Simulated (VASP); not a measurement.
# AcTe (Fm-3m) in VASP: notebook, part 2 of 3

VASP 6.6.1.

## (3) Single point, PBEsol (37.13 Å³/atom)

This run uses another cell than the first one, of 37.13 Å³/atom.

File INCAR:

```
PREC = Accurate
ENCUT = 500
EDIFF = 1E-6
ISMEAR = 0
SIGMA = 0.05
LREAL = False
LASPH = True
NELM = 200
ALGO = Normal
ISIF = 2
LWAVE = False
LCHARG = False
GGA = PS
NBANDS = 16
GGA_COMPAT = False
LMAXMIX = 6
```

File KPOINTS:

```
regular mesh
0
Gamma
  6 6 6
```

File POSCAR:

```
AcTe
1.0
    0.0000000000      3.3360360846      3.3360360846
    3.3360360846      0.0000000000      3.3360360846
    3.3360360846      3.3360360846      0.0000000000
Ac Te
1 1
Direct
    0.5000000000      0.5000000000      0.5000000000
    0.0000000000      0.0000000000      0.0000000000
```

Potentials or basis: VASP PAW PBE potentials, release 64 (Ac, Te).

Launch:

```
> cat potpaw_PBE.64/Ac/POTCAR potpaw_PBE.64/Te/POTCAR > POTCAR
> mpirun -np 1 vasp_std > vasp.out
```

OUTCAR:

```text
PREC = Accurate
   ENCUT = 500
   EDIFF = 1E-6
   ISMEAR = 0
   LREAL = False
   LASPH = True
   NELM = 200
   ISIF = 2
   GGA = PS

 ion  position               nearest neighbor table
   1  0.500  0.500  0.500-   2 3.34   2 3.34   2 3.34   2 3.34   2 3.34   2 3.34
   2  0.000  0.000  0.000-   1 3.34   1 3.34   1 3.34   1 3.34   1 3.34   1 3.34

  LATTYP: Found a face centered cubic cell.
 ALAT       =     6.6720721692

  Lattice vectors:

 A1 = (   0.0000000000,   3.3360360846,   3.3360360846)
 A2 = (   3.3360360846,   0.0000000000,   3.3360360846)
 A3 = (   3.3360360846,   3.3360360846,   0.0000000000)

Analysis of symmetry for initial positions (statically):
=====================================================================
 Subroutine PRICEL returns:
 Original cell was already a primitive cell.

 Routine SETGRP: Setting up the symmetry group for a
 face centered cubic supercell.

 Subroutine GETGRP returns: Found 48 space group operations
 (whereof 48 operations were pure point group operations)
 out of a pool of 48 trial point group operations.

The static configuration has the point symmetry O_h .

Analysis of symmetry for dynamics (positions and initial velocities):
=====================================================================
 Subroutine PRICEL returns:
 Original cell was already a primitive cell.

 Routine SETGRP: Setting up the symmetry group for a
 face centered cubic supercell.

 Subroutine GETGRP returns: Found 48 space group operations
 (whereof 48 operations were pure point group operations)
 out of a pool of 48 trial point group operations.

The dynamic configuration has the point symmetry O_h .

 Subroutine INISYM returns: Found 48 space group operations
 (whereof 48 operations are pure point group operations),
 and found     1 'primitive' translations

----------------------------------------------------------------------------------------

                                     Primitive cell

  volume of cell :      74.2544

  direct lattice vectors                    reciprocal lattice vectors
     0.000000000  3.336036085  3.336036085    -0.149878475  0.149878475  0.149878475
     3.336036085  0.000000000  3.336036085     0.149878475 -0.149878475  0.149878475
     3.336036085  3.336036085  0.000000000     0.149878475  0.149878475 -0.149878475

  length of vectors
     4.717867475  4.717867475  4.717867475     0.259597133  0.259597133  0.259597133

  position of ions in fractional coordinates (direct lattice)
     0.500000000  0.500000000  0.500000000
     0.000000000  0.000000000  0.000000000

  ion indices of the primitive-cell ions
   primitive index   ion index
                 1           1
                 2           2

----------------------------------------------------------------------------------------

 KPOINTS: regular mesh

Automatic generation of k-mesh.
 Grid dimensions read from file:
 generate k-points for:    6    6    6

 Generating k-lattice:

  Cartesian coordinates                     Fractional coordinates (reciprocal lattice)
    -0.024979746  0.024979746  0.024979746     0.166666667  0.000000000  0.000000000
     0.024979746 -0.024979746  0.024979746     0.000000000  0.166666667  0.000000000
     0.024979746  0.024979746 -0.024979746     0.000000000  0.000000000  0.166666667

  Length of vectors
     0.043266189  0.043266189  0.043266189

  Shift w.r.t. Gamma in fractional coordinates (k-lattice)
     0.000000000  0.000000000  0.000000000

 Subroutine IBZKPT returns following result:
 ===========================================

 Found     16 irreducible k-points:

 Following reciprocal coordinates:
            Coordinates               Weight
  0.000000  0.000000  0.000000      1.000000
  0.166667  0.000000  0.000000      8.000000
  0.333333  0.000000  0.000000      8.000000
  0.500000  0.000000  0.000000      4.000000
  0.166667  0.166667  0.000000      6.000000
  0.333333  0.166667  0.000000     24.000000
[... 8 lines left out ...]
 -0.333333  0.333333  0.166667     24.000000
 -0.333333  0.500000  0.166667     12.000000
   k-points           NKPTS =     16   k-points in BZ     NKDIM =     16   number of bands    NBANDS=     16
   number of dos      NEDOS =    301   number of ions     NIONS =      2
   total plane-waves  NPLWV =  46656
   dimension x,y,z NGX =    36 NGY =   36 NGZ =   36
   dimension x,y,z NGXF=    72 NGYF=   72 NGZF=   72
   ions per type =               1   1
   NGX,Y,Z   is equivalent  to a cutoff of  12.69, 12.69, 12.69 a.u.
   NGXF,Y,Z  is equivalent  to a cutoff of  25.37, 25.37, 25.37 a.u.
 SYSTEM =  unknown system
   PREC   = accura    normal or accurate (medium, high low for compatibility)
   ISTART =      0    job   : 0-new  1-cont  2-samecut
   ICHARG =      2    charge: 1-file 2-atom 10-const
   ISPIN  =      1    spin polarized calculation?
   LNONCOLLINEAR =      F non collinear calculations
   LSORBIT =      F    spin-orbit coupling
   LASPH  =      T    aspherical Exc in radial PAW
   ENCUT  =  500.0 eV  36.75 Ry    6.06 a.u.   8.60  8.60  8.60*2*pi/ulx,y,z
   NELM   =    200;   NELMIN=  2; NELMDL= -5     # of ELM steps
   EDIFF  = 0.1E-05   stopping-criterion for ELM
   LREAL  =      F    real-space projection
   EDIFFG = 0.1E-04   stopping-criterion for IOM
   NSW    =      0    number of steps for IOM
   IBRION =     -1    ionic relax: 0-MD 1-quasi-New 2-CG
   NFREE  =      0    steps in history (QN), initial steepest desc. (CG)
   ISIF   =      2    stress and relaxation
   ISYM   =      2    0-nonsym 1-usesym 2-fastsym
   POTIM  = 0.5000    time-step for ionic-motion
   TEBEG  =    0.0;   TEEND  =   0.0 temperature during run
   PSTRESS=    0.0 pullay stress
   NELECT =      17.0000    total number of electrons
   NUPDOWN=      -1.0000    fix difference up-down
   EMIN   =  10.00;   EMAX   =-10.00  energy-range for DOS
[... 5 lines left out ...]
     AMIX     =   0.40;   BMIX     =  1.00
     AMIX_MAG =   1.60;   BMIX_MAG =  1.00
  volume/ion in A,a.u.               =      37.13       250.55
  Fermi-wavevector in a.u.,A,eV,Ry     =   1.001499  1.892558 13.646639  1.003000
  Thomas-Fermi vector in A             =   2.133925
   LORBIT       =      0    0 simple, 1 ext, 2 COOP (PROOUT), +10 PAW based schemes
   GGA     = PS    functional components
   LHFCALC =     F    Hartree Fock is set to
   AEXX    =    0.0000 exact exchange contribution
   IVDW    =     0    specifies the selected vdW correction
   LEPSILON=     F    determine dielectric tensor
   LRPA    =     F    only Hartree local field effects (RPA)
 non-spin polarized calculation
 Gauss-broadening in eV      SIGMA  =   0.05
  energy-cutoff  :      500.00
  volume of cell :       74.25
 maximum number of plane-waves:      1896
 NGX is ok and might be reduce to    36
   NGX = 17   NGY = 17   NGZ = 17

 number of electron      16.9999999 magnetization

 Free energy of the ion-electron system (eV)
  ---------------------------------------------------
  ext. energy  EPLUGINS =         0.00000000
  ---------------------------------------------------
  free energy    TOTEN  =       -11.05166936 eV

  energy without entropy =      -11.05071850  energy(sigma->0) =      -11.05119393

 E-fermi :   7.2956     XC(G=0):  -9.5696

 val. band max:        7.2636406904   @ k =   0.1667   0.0000   0.0000
 cond. band min:       7.4870594032   @ k =  -0.3333   0.3333   0.0000
 fundamental gap:      0.2234187127
 Fermi energy:         7.2956496408

 k-point     1 :       0.0000    0.0000    0.0000
  band No.  band energies     occupation
      1     -28.9342      2.00000
      2      -8.6034      2.00000
      3      -8.6034      2.00000
      4      -8.6034      2.00000
      5      -5.1862      2.00000
      6       4.6397      2.00000
[... 8 lines left out ...]
     15       9.7593      0.00000
     16      12.0518      0.00000

 k-point     2 :       0.1667    0.0000    0.0000
  band No.  band energies     occupation
      1     -28.9313      2.00000
      2      -8.7812      2.00000
      3      -8.6080      2.00000
      4      -8.6080      2.00000
      5      -4.8779      2.00000
      6       3.6005      2.00000
[... 8 lines left out ...]
     15      10.4608      0.00000
     16      11.9235      0.00000
[... 235 lines left out ...]
      5      -4.3866      2.00000
      6       2.6760      2.00000
[... 8 lines left out ...]
     15      11.6634      0.00000
     16      11.6675      0.00000

 k-point    16 :      -0.3333    0.5000    0.1667
  band No.  band energies     occupation
      1     -28.9188      2.00000
      2      -8.8959      2.00000
      3      -8.8034      2.00000
      4      -8.7933      2.00000
      5      -4.6002      2.00000
      6       3.2903      2.00000
[... 8 lines left out ...]
     15      11.1704      0.00000
     16      11.5087      0.00000

------------------------ aborting loop because EDIFF is reached ----------------------------------------

  FORCE on cell =-STRESS in cart. coord.  units (eV):
  Direction    XX          YY          ZZ          XY          YZ          ZX
  --------------------------------------------------------------------------------------
  -------------------------------------------------------------------------------------
  Total       -0.8174625     -0.8174625     -0.8174625      0.0000000      0.0000000     -0.0000000
  in kB      -17.6382783    -17.6382783    -17.6382783      0.0000000      0.0000000     -0.0000000
  external PRESSURE =     -17.6382783 kB  Pullay stress =       0.0000000 kB

 VOLUME and BASIS-vectors are now :
 -----------------------------------------------------------------------------
  energy-cutoff  :      500.00
  volume of cell :       74.25
      direct lattice vectors                 reciprocal lattice vectors
     0.000000000  3.336036085  3.336036085    -0.149878475  0.149878475  0.149878475
     3.336036085  0.000000000  3.336036085     0.149878475 -0.149878475  0.149878475
     3.336036085  3.336036085  0.000000000     0.149878475  0.149878475 -0.149878475

 POSITION                                       TOTAL-FORCE (eV/Angst)
 -----------------------------------------------------------------------------------
      3.33604      3.33604      3.33604        -0.000000      0.000000      0.000000
      0.00000      0.00000      0.00000         0.000000     -0.000000      0.000000
 -----------------------------------------------------------------------------------
    total drift:                                0.000000      0.000000      0.000000

  FREE ENERGIE OF THE ION-ELECTRON SYSTEM (eV)
  ---------------------------------------------------
  free  energy   TOTEN  =       -11.0516693587 eV

  energy  without entropy=      -11.0507184955  energy(sigma->0) =      -11.05119393
```

OSZICAR:

```text
N       E                     dE             d eps       ncg     rms          rms(c)
DAV:   1     0.118111844431E+03    0.11811E+03   -0.57414E+03   512   0.831E+02
DAV:   2     0.277013420790E+01   -0.11534E+03   -0.11010E+03   544   0.223E+02
DAV:   3    -0.104856554052E+02   -0.13256E+02   -0.13007E+02   872   0.713E+01
DAV:   4    -0.110864955050E+02   -0.60084E+00   -0.59948E+00   816   0.140E+01
DAV:   5    -0.111183830954E+02   -0.31888E-01   -0.31882E-01   808   0.238E+00    0.121E+01
DAV:   6    -0.110624238191E+02    0.55959E-01   -0.11756E-01   720   0.164E+00    0.755E+00
DAV:   7    -0.110534223518E+02    0.90015E-02   -0.10337E-01   760   0.173E+00    0.429E-01
DAV:   8    -0.110515581891E+02    0.18642E-02   -0.19540E-02   688   0.750E-01    0.103E-01
DAV:   9    -0.110516792650E+02   -0.12108E-03   -0.13320E-03   768   0.221E-01    0.752E-02
DAV:  10    -0.110516692693E+02    0.99957E-05   -0.12317E-04   672   0.655E-02    0.568E-02
DAV:  11    -0.110516703532E+02   -0.10838E-05   -0.37164E-05   888   0.399E-02    0.160E-02
DAV:  12    -0.110516693587E+02    0.99449E-06   -0.22053E-06   736   0.917E-03
   1 F= -.11051669E+02 E0= -.11051194E+02  d E =-.950863E-03
```

Run time: 12 s. Hardware: 1 thread of Intel Xeon 6975P-C (Granite Rapids), shared host; peak memory 0.21 GiB.

Results:

- Free energy: -11.0517 eV
- Pressure: -1.8 GPa
- Band gap on the k mesh: zero (an odd number of electrons rules out a gap without spin polarisation)

Caveat: the PAW data sets were made with another functional, which shifts forces and pressure a little; spin-orbit coupling is left out, which moves the levels of the heavy elements; an odd number of electrons without spin polarisation forces a metal; a magnetic or distorted state may lie lower.

[end of part 2 of 3]

The gap in the log of VASP goes by the Fermi energy; the results here count the filled bands.